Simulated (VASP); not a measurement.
A run of VASP 6.6.1:

File INCAR:

```
PREC = Accurate
ENCUT = 500
EDIFF = 1E-6
ISMEAR = 0
SIGMA = 0.2
LREAL = False
LASPH = True
NELM = 120
ALGO = Normal
ISIF = 2
LWAVE = False
LCHARG = False
GGA = PE
NBANDS = 33
GGA_COMPAT = False
```

Contents of KPOINTS:

```
regular mesh
0
Gamma
  4 4 3
```

The input POSCAR:

```
Si5Mo2
1.0
    5.0037229803     -0.0000000033      0.0000000000
   -2.5018614873      4.3333512161      0.0000000000
    0.0000000000      0.0000000000      4.6917921863
Si Mo
5 2
Direct
    0.5000000000      0.0000000000      0.5000000000
    0.0000000000      0.5000000000      0.5000000000
    0.5000000000      0.5000000000      0.5000000000
    0.0000000000      0.0000000000      0.5000000000
    0.0000000000      0.0000000000      0.0000000000
    0.3333333333      0.6666666667      0.9662074815
    0.6666666667      0.3333333333      0.0337925185
```

Potentials or basis: VASP PAW PBE potentials, release 64 (Si, Mo_sv).

Command:

```bash
$ cat potpaw_PBE.64/Si/POTCAR potpaw_PBE.64/Mo_sv/POTCAR > POTCAR
$ mpirun -np 1 vasp_std > vasp.out
```

Hardware: 1 thread of Intel Xeon 8481C, on a shared host.

Question: Estimate the wall time of this run.

Answer: Run time: 27 s on 1 thread of Intel Xeon 8481C, with other jobs on the host, peak memory 0.2 GiB. Counts: scf iterations 14, k points 9.
